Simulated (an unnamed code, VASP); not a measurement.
Two plane-wave programs on SiSnH2

```xyz
4
Lattice="4.2733 0.0000 0.0000 -2.1367 3.7008 0.0000 0.0000 0.0000 31.6059" Properties=species:S:1:pos:R:3 pbc="T T T"
Si    0.0000    2.4672   10.3727
Sn    2.1367    1.2336    9.5982
H     0.0000    2.4672   11.8647
H     2.1367    1.2336    7.8790
```

Alike in both runs: task single point; functional PBE; k mesh 6 × 6 × 1; no spin polarisation.

```csv
,VASP,unnamed code
version,VASP 6.6.1,unnamed code
potentials or method,"VASP PAW PBE potentials, release 64 (Si, Sn_d, H)","plane waves, PAW"
plane-wave cutoff (eV),400,420
occupations,"gaussian, width 0.01 eV",fixed
valence electrons in the cell,20,20
```

|  | VASP | unnamed code | unnamed code less VASP |
| --- | --- | --- | --- |
| gap on the k mesh at the Fermi level (eV) | 1.38 | 1.38 | +0.001 |
| rms of the force components (eV/Å) | 0.070 | 0.074 | +0.0046 |

Atom by atom the forces differ by 0.006 eV/Å (rms over components).

How long it took:

- unnamed code: 2.1 s of wall time on 4 threads of an Arm Neoverse V1, started by `dft run input.yaml --threads 4 --pin off --max-ram 4608MiB --backend cpu --events-out ev --progress --plain --runs-dir out`.

Each run was timed once on a shared host, so it is rough. A time includes anything else that the run computed. The unnamed code was a development build.
